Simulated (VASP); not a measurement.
Input of a VASP 6.6.1 run:

Contents of POSCAR:

```
Ag
1.0
   -1.6556540000      1.6556540000      1.6556540000
    1.6556540000     -1.6556540000      1.6556540000
    1.6556540000      1.6556540000     -1.6556540000
Ag
1
Direct
    0.0000000000      0.0000000000      0.0000000000
```

The input INCAR.step1:

```
  ALGO = Normal
  EDIFF = 1E-5
  ENCUT = 520
  GGA = PE
  ISIF = 2
  ISMEAR = -1
  LASPH = True
  LCHARG = False
  LREAL = False
  LWAVE = True
  NBANDS = 12
  NELM = 80
  PREC = Accurate
  SIGMA = 0.05
```

INCAR.step2

```
  AEXX = 0.2
  AGGAC = 0.81
  AGGAX = 0.72
  ALDAC = 0.19
  ALGO = Normal
  EDIFF = 1E-7
  ENCUT = 520
  GGA = B3
  ISIF = 2
  ISMEAR = -1
  ISTART = 1
  LASPH = True
  LCHARG = False
  LHFCALC = True
  LREAL = False
  LWAVE = False
  NBANDS = 12
  NELM = 80
  PREC = Accurate
  PRECFOCK = Normal
  SIGMA = 0.05
```

File KPOINTS:

```
k-points
0
Gamma
  6 6 6
```

Potentials or basis: VASP PAW PBE potentials, release 64 (Ag).

Command:

```sh
$ cat potpaw_PBE.64/Ag/POTCAR > POTCAR
$ cp INCAR.step1 INCAR
$ mpirun -np 1 vasp_std > vasp.out
$ cp INCAR.step2 INCAR
$ mpirun -np 1 vasp_std > vasp.out
```

Question: What does it give for the band gap on the k mesh?

Answer: Zero (an odd number of electrons rules out a gap without spin polarisation).

Question: What does it give for the pressure?

Answer: 4.1 GPa.

Caveat: the k points lie up to 0.45 Å⁻¹ apart, too coarse for converged energies and pressures of a metal; the PAW data sets were made with another functional, which shifts forces and pressure a little.

Run time: the B3LYP single point behind this took 5.1 min of wall time on one MPI rank of Intel Xeon Platinum 8488C (Sapphire Rapids). The host was shared, so the time is rough.
